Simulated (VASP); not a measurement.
# FeNi3 (Pm-3m) in VASP: single point with PBE

Aim: the single point of FeNi3 with PBE.

Everything below comes from runs of VASP 6.6.1. Logs are shortened: lines on timing, memory, paths and dates and some standing lists are left out, and cuts for length are marked.

## 1. The cell of the first run

Symmetry: Pm-3m, No. 221, cubic system. Conventional cell: a = 3.590 Å, b = 3.590 Å, c = 3.590 Å, α = 90.00°, β = 90.00°, γ = 90.00°. Within 3.4 Å of Fe (site symmetry m-3m) lie 12 Ni at 2.54 Å. Ni (site symmetry 4/mmm) has 4 Fe at 2.54 Å and 8 Ni at 2.54 Å within 3.4 Å.

## 2. Single point, PBE, collinear spin, ferromagnetic start (11.57 Å³/atom)

INCAR

```
PREC = Accurate ; ENCUT = 520
EDIFF = 1E-6 ; ISMEAR = 0
SIGMA = 0.05 ; LREAL = F
LASPH = T ; NELM = 150
ALGO = Fast ; ISIF = 2
LWAVE = F ; LCHARG = F
ISPIN = 2 ; MAGMOM = 3.23 0.75 0.75 0.75
LORBIT = 11 ; LMAXMIX = 4
GGA = PE ; NBANDS = 31
```

KPOINTS

```
regular mesh
0
Gamma
  12 12 12
```

POSCAR

```
FeNi3
1.0
    3.5900005533      0.0000000000      0.0000000000
    0.0000000000      3.5900005533      0.0000000000
    0.0000000000      0.0000000000      3.5900005533
Fe Ni
1 3
Direct
    0.0000000000      0.0000000000      0.0000000000
    0.0000000000      0.5000000000      0.5000000000
    0.5000000000      0.0000000000      0.5000000000
    0.5000000000      0.5000000000      0.0000000000
```

Potentials or basis: VASP PAW PBE potentials, release 64 (Fe, Ni).

Run with:

```
$ cat potpaw_PBE.64/Fe/POTCAR potpaw_PBE.64/Ni/POTCAR > POTCAR
$ mpirun -np 1 vasp_std > vasp.out
```

OUTCAR:

```text
PREC = Accurate
   ENCUT = 520
   EDIFF = 1E-6
   ISMEAR = 0
   LREAL = F
   LASPH = T
   NELM = 150
   ISIF = 2
   ISPIN = 2
   LORBIT = 11
   GGA = PE

 ion  position               nearest neighbor table
   1  0.000  0.000  0.000-   2 2.54   3 2.54   4 2.54   2 2.54   3 2.54   2 2.54   4 2.54   2 2.54
                             3 2.54   4 2.54   3 2.54   4 2.54
   2  0.000  0.500  0.500-   1 2.54   3 2.54   4 2.54   1 2.54   4 2.54   1 2.54   3 2.54   1 2.54
                             3 2.54   4 2.54   4 2.54   3 2.54
   3  0.500  0.000  0.500-   1 2.54   2 2.54   4 2.54   1 2.54   4 2.54   2 2.54   4 2.54   4 2.54
                             1 2.54   2 2.54   1 2.54   2 2.54
   4  0.500  0.500  0.000-   1 2.54   2 2.54   3 2.54   2 2.54   3 2.54   1 2.54   3 2.54   3 2.54
                             1 2.54   2 2.54   2 2.54   1 2.54

  LATTYP: Found a simple cubic cell.
 ALAT       =     3.5900005533

  Lattice vectors:

 A1 = (   3.5900005533,   0.0000000000,   0.0000000000)
 A2 = (   0.0000000000,   3.5900005533,   0.0000000000)
 A3 = (   0.0000000000,   0.0000000000,   3.5900005533)

Analysis of symmetry for initial positions (statically):
=====================================================================
 Subroutine PRICEL returns:
 Original cell was already a primitive cell.

 Routine SETGRP: Setting up the symmetry group for a
 simple cubic supercell.

 Subroutine GETGRP returns: Found 48 space group operations
 (whereof 48 operations were pure point group operations)
 out of a pool of 48 trial point group operations.

The static configuration has the point symmetry O_h .

Analysis of symmetry for dynamics (positions and initial velocities):
=====================================================================
 Subroutine PRICEL returns:
 Original cell was already a primitive cell.

 Routine SETGRP: Setting up the symmetry group for a
 simple cubic supercell.

 Subroutine GETGRP returns: Found 48 space group operations
 (whereof 48 operations were pure point group operations)
 out of a pool of 48 trial point group operations.

The dynamic configuration has the point symmetry O_h .

Analysis of structural, dynamic, and magnetic symmetry:
=====================================================================
 Subroutine PRICEL returns:
 Original cell was already a primitive cell.

 Routine SETGRP: Setting up the symmetry group for a
 simple cubic supercell.

 Subroutine GETGRP returns: Found 48 space group operations
 (whereof 48 operations were pure point group operations)
 out of a pool of 48 trial point group operations.

The overall configuration has the point symmetry O_h .

 Subroutine INISYM returns: Found 48 space group operations
 (whereof 48 operations are pure point group operations),
 and found     1 'primitive' translations

----------------------------------------------------------------------------------------

                                     Primitive cell

  volume of cell :      46.2683

  direct lattice vectors                    reciprocal lattice vectors
     3.590000553  0.000000000  0.000000000     0.278551489  0.000000000  0.000000000
     0.000000000  3.590000553  0.000000000     0.000000000  0.278551489  0.000000000
     0.000000000  0.000000000  3.590000553     0.000000000  0.000000000  0.278551489

  length of vectors
     3.590000553  3.590000553  3.590000553     0.278551489  0.278551489  0.278551489

  position of ions in fractional coordinates (direct lattice)
     0.000000000  0.000000000  0.000000000
     0.000000000  0.500000000  0.500000000
     0.500000000  0.000000000  0.500000000
     0.500000000  0.500000000  0.000000000

  ion indices of the primitive-cell ions
   primitive index   ion index
                 1           1
                 2           2
                 3           3
                 4           4

----------------------------------------------------------------------------------------

 KPOINTS: regular mesh

Automatic generation of k-mesh.
 Grid dimensions read from file:
 generate k-points for:   12   12   12

 Generating k-lattice:

  Cartesian coordinates                     Fractional coordinates (reciprocal lattice)
     0.023212624  0.000000000  0.000000000     0.083333333  0.000000000  0.000000000
     0.000000000  0.023212624  0.000000000     0.000000000  0.083333333  0.000000000
     0.000000000  0.000000000  0.023212624     0.000000000  0.000000000  0.083333333

  Length of vectors
     0.023212624  0.023212624  0.023212624

  Shift w.r.t. Gamma in fractional coordinates (k-lattice)
     0.000000000  0.000000000  0.000000000

 Subroutine IBZKPT returns following result:
 ===========================================

 Found     84 irreducible k-points:

 Following reciprocal coordinates:
            Coordinates               Weight
  0.000000  0.000000  0.000000      1.000000
  0.083333  0.000000  0.000000      6.000000
  0.166667  0.000000  0.000000      6.000000
  0.250000  0.000000  0.000000      6.000000
  0.333333  0.000000  0.000000      6.000000
  0.416667  0.000000  0.000000      6.000000
[... 16 lines left out ...]
  0.333333  0.333333  0.000000     12.000000
  0.416667  0.333333  0.000000     24.000000
 [... further k-points ...]
   k-points           NKPTS =     84   k-points in BZ     NKDIM =     84   number of bands    NBANDS=     31
   number of dos      NEDOS =    301   number of ions     NIONS =      4
   total plane-waves  NPLWV =  21952
   dimension x,y,z NGX =    28 NGY =   28 NGZ =   28
   dimension x,y,z NGXF=    56 NGYF=   56 NGZF=   56
   ions per type =               1   3
   NGX,Y,Z   is equivalent  to a cutoff of  12.97, 12.97, 12.97 a.u.
   NGXF,Y,Z  is equivalent  to a cutoff of  25.93, 25.93, 25.93 a.u.
 SYSTEM =  unknown system
   PREC   = accura    normal or accurate (medium, high low for compatibility)
   ISTART =      0    job   : 0-new  1-cont  2-samecut
   ICHARG =      2    charge: 1-file 2-atom 10-const
   ISPIN  =      2    spin polarized calculation?
   LNONCOLLINEAR =      F non collinear calculations
   LSORBIT =      F    spin-orbit coupling
   LASPH  =      T    aspherical Exc in radial PAW
   ENCUT  =  520.0 eV  38.22 Ry    6.18 a.u.   6.68  6.68  6.68*2*pi/ulx,y,z
   NELM   =    150;   NELMIN=  2; NELMDL= -5     # of ELM steps
   EDIFF  = 0.1E-05   stopping-criterion for ELM
   LREAL  =      F    real-space projection
   EDIFFG = 0.1E-04   stopping-criterion for IOM
   NSW    =      0    number of steps for IOM
   IBRION =     -1    ionic relax: 0-MD 1-quasi-New 2-CG
   NFREE  =      0    steps in history (QN), initial steepest desc. (CG)
   ISIF   =      2    stress and relaxation
   ISYM   =      2    0-nonsym 1-usesym 2-fastsym
   POTIM  = 0.5000    time-step for ionic-motion
   TEBEG  =    0.0;   TEEND  =   0.0 temperature during run
   PSTRESS=    0.0 pullay stress
   NELECT =      38.0000    total number of electrons
   NUPDOWN=      -1.0000    fix difference up-down
   EMIN   =  10.00;   EMAX   =-10.00  energy-range for DOS
   EFERMI =   0.00;   METHOD = LEGACY
   ISMEAR =     0;   SIGMA  =   0.05  broadening in eV -4-tet -1-fermi 0-gaus
   EFERMI_NEDOS =   21; number of points for ismear=-14 and -15
   IALGO  =     68    algorithm
   IMIX   =      4    mixing-type and parameters
     AMIX     =   0.40;   BMIX     =  1.00
     AMIX_MAG =   1.60;   BMIX_MAG =  1.00
  volume/ion in A,a.u.               =      11.57        78.06
  Fermi-wavevector in a.u.,A,eV,Ry     =   1.533115  2.897168 31.979716  2.350443
  Thomas-Fermi vector in A             =   2.640227
   LORBIT       =     11    0 simple, 1 ext, 2 COOP (PROOUT), +10 PAW based schemes
   GGA     = PE    functional components
   LHFCALC =     F    Hartree Fock is set to
   AEXX    =    0.0000 exact exchange contribution
   IVDW    =     0    specifies the selected vdW correction
   LEPSILON=     F    determine dielectric tensor
   LRPA    =     F    only Hartree local field effects (RPA)
 spin polarized calculation
 RMM-DIIS sequential band-by-band and
 Gauss-broadening in eV      SIGMA  =   0.05
  energy-cutoff  :      520.00
  volume of cell :       46.27
 maximum number of plane-waves:      1266
 NGX is ok and might be reduce to    28

 number of electron      38.0000047 magnetization       4.8142132

 Free energy of the ion-electron system (eV)
  ---------------------------------------------------
  ext. energy  EPLUGINS =         0.00000000
  ---------------------------------------------------
  free energy    TOTEN  =       -24.96243622 eV

  energy without entropy =      -24.95801427  energy(sigma->0) =      -24.96022525

 E-fermi :   8.0900     XC(G=0): -12.9254

 val. band max:        8.0899875824   @ k =   0.4167   0.2500   0.2500
 cond. band min:       8.0916682059   @ k =   0.3333   0.1667   0.0833
 fundamental gap:      0.0016806236
 Fermi energy:         8.0900398616

 spin component 1

 k-point     1 :       0.0000    0.0000    0.0000
  band No.  band energies     occupation
      1      -0.7283      1.00000
      2       2.9947      1.00000
      3       2.9947      1.00000
      4       3.6931      1.00000
      5       3.7053      1.00000
      6       3.7053      1.00000
[... 23 lines left out ...]
     30      21.9459      0.00000
     31      22.3856      0.00000

 k-point     2 :       0.0833    0.0000    0.0000
  band No.  band energies     occupation
      1      -0.6409      1.00000
      2       3.0224      1.00000
      3       3.0343      1.00000
      4       3.7241      1.00000
      5       3.7304      1.00000
      6       3.7342      1.00000
[... 23 lines left out ...]
     30      21.6298      0.00000
     31      22.3511      0.00000

 k-point     3 :       0.1667    0.0000    0.0000
  band No.  band energies     occupation
      1      -0.3812      1.00000
      2       3.0878      1.00000
      3       3.1469      1.00000
      4       3.8039      1.00000
      5       3.8157      1.00000
      6       3.8208      1.00000
[... 703 lines left out ...]
     30      20.7507      0.00000
     31      23.5277      0.00000

 k-point    24 :       0.4167    0.3333    0.0000
  band No.  band energies     occupation
      1       2.3772      1.00000
      2       3.4665      1.00000
      3       3.9894      1.00000
      4       4.2487      1.00000
      5       4.4008      1.00000
      6       4.5402      1.00000
[... 23 lines left out ...]
     30      21.3344      0.00000
     31      22.3755      0.00000

 [... further k-points ...]

 spin component 2

 k-point     1 :       0.0000    0.0000    0.0000
  band No.  band energies     occupation
      1      -0.6911      1.00000
      2       4.0674      1.00000
      3       4.0674      1.00000
      4       4.0704      1.00000
      5       4.7367      1.00000
      6       4.7367      1.00000
[... 23 lines left out ...]
     30      21.8720      0.00000
     31      22.7434      0.00000

 k-point     2 :       0.0833    0.0000    0.0000
  band No.  band energies     occupation
      1      -0.6035      1.00000
      2       4.0624      1.00000
      3       4.1142      1.00000
      4       4.1189      1.00000
      5       4.7651      1.00000
      6       4.7652      1.00000
[... 23 lines left out ...]
     30      21.6297      0.00000
     31      22.4601      0.00000

 k-point     3 :       0.1667    0.0000    0.0000
  band No.  band energies     occupation
      1      -0.3432      1.00000
      2       4.0231      1.00000
      3       4.2411      1.00000
      4       4.2673      1.00000
      5       4.8500      1.00000
      6       4.8507      1.00000
[... 703 lines left out ...]
     30      21.1990      0.00000
     31      23.8834      0.00000

 k-point    24 :       0.4167    0.3333    0.0000
  band No.  band energies     occupation
      1       2.5060      1.00000
      2       3.8484      1.00000
      3       4.7165      1.00000
      4       5.1184      1.00000
      5       5.4495      1.00000
      6       5.5336      1.00000
[... 23 lines left out ...]
     30      21.6569      0.00000
     31      22.7494      0.00000

 [... further k-points ...]

------------------------ aborting loop because EDIFF is reached ----------------------------------------

  FORCE on cell =-STRESS in cart. coord.  units (eV):
  Direction    XX          YY          ZZ          XY          YZ          ZX
  --------------------------------------------------------------------------------------
  -------------------------------------------------------------------------------------
  Total       -2.0214007     -2.0214007     -2.0214007     -0.0000000      0.0000000     -0.0000000
  in kB      -69.9970018    -69.9970018    -69.9970018     -0.0000000      0.0000000     -0.0000000
  external PRESSURE =     -69.9970018 kB  Pullay stress =       0.0000000 kB

 VOLUME and BASIS-vectors are now :
 -----------------------------------------------------------------------------
  energy-cutoff  :      520.00
  volume of cell :       46.27
      direct lattice vectors                 reciprocal lattice vectors
     3.590000553  0.000000000  0.000000000     0.278551489  0.000000000  0.000000000
     0.000000000  3.590000553  0.000000000     0.000000000  0.278551489  0.000000000
     0.000000000  0.000000000  3.590000553     0.000000000  0.000000000  0.278551489

 POSITION                                       TOTAL-FORCE (eV/Angst)
 -----------------------------------------------------------------------------------
      0.00000      0.00000      0.00000         0.000000      0.000000      0.000000
      0.00000      1.79500      1.79500         0.000000      0.000000      0.000000
      1.79500      0.00000      1.79500         0.000000      0.000000      0.000000
      1.79500      1.79500      0.00000         0.000000      0.000000      0.000000
 -----------------------------------------------------------------------------------
    total drift:                                0.000000      0.000000      0.000000

  FREE ENERGIE OF THE ION-ELECTRON SYSTEM (eV)
  ---------------------------------------------------
  free  energy   TOTEN  =       -24.9624362205 eV

  energy  without entropy=      -24.9580142734  energy(sigma->0) =      -24.96022525

 total charge

# of ion       s       p       d       tot
------------------------------------------
    1        0.459   0.472   6.082   7.013
    2        0.487   0.477   8.308   9.271
    3        0.487   0.477   8.308   9.271
    4        0.487   0.477   8.308   9.271
--------------------------------------------------
tot          1.921   1.902  31.006  34.828

 magnetization (x)

# of ion       s       p       d       tot
------------------------------------------
    1        0.013   0.001   2.933   2.947
    2       -0.016  -0.042   0.695   0.637
    3       -0.016  -0.042   0.695   0.637
    4       -0.016  -0.042   0.695   0.637
--------------------------------------------------
tot         -0.034  -0.124   5.017   4.859
```

It took 2.9 min on 1 thread of Intel Xeon 8481C, shared host; peak memory 0.3 GiB.

What came out:

| Item | Value |
| --- | --- |
| Free energy | -24.9624 eV |
| Pressure | -7.0 GPa |
| Net moment | 4.81 μB per cell |
| Site moments | Fe +2.95; Ni +0.64 μB |
| Valence electrons inside the program's atomic spheres | Fe 7.01; Ni 9.27 |

Caveat: the cell stands under tension.
